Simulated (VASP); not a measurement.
InSb3, 4 atoms in the cell. Symmetry: Fm-3m, No. 225, cubic system. Conventional cell: a = 7.589 Å, b = 7.589 Å, c = 7.589 Å, α = 90.00°, β = 90.00°, γ = 90.00°. Within 4.3 Å of In (site symmetry m-3m) lie 14 Sb at 3.29 to 3.79 Å. Within 4.3 Å of Sb (site symmetry -43m) lie 4 In at 3.29 Å and 10 Sb at 3.29 to 3.79 Å. Sb (site symmetry m-3m) has 8 Sb at 3.29 Å and 6 In at 3.79 Å within 4.3 Å. 

```yaml
Program: VASP 6.6.1
Task: single point
Functional: PBE
Potentials_or_basis: VASP PAW PBE potentials, release 64 (In_d, Sb)
Cutoff: 500 eV
k_mesh: 4 × 4 × 4
Occupations: fermi-dirac, width 0.05 eV
Spin: no spin polarisation
Dipole_correction: no
Further_INCAR_settings: ALGO = Normal; EDIFF = 1e-06; NBANDS = 22
```

Potentials or basis: VASP PAW PBE potentials, release 64 (In_d, Sb).

Run with:

```bash
$ cat potpaw_PBE.64/In_d/POTCAR potpaw_PBE.64/Sb/POTCAR > POTCAR
$ mpirun -np 1 vasp_std > vasp.out
```

Hardware: 1 thread of Intel Xeon 8481C, on a shared host.

Question: How long does it take, and how much memory?

Answer: Wall time 26 s on 1 thread of Intel Xeon 8481C (shared host), peak memory 0.24 GiB. Counts: scf iterations 12, k points 8.
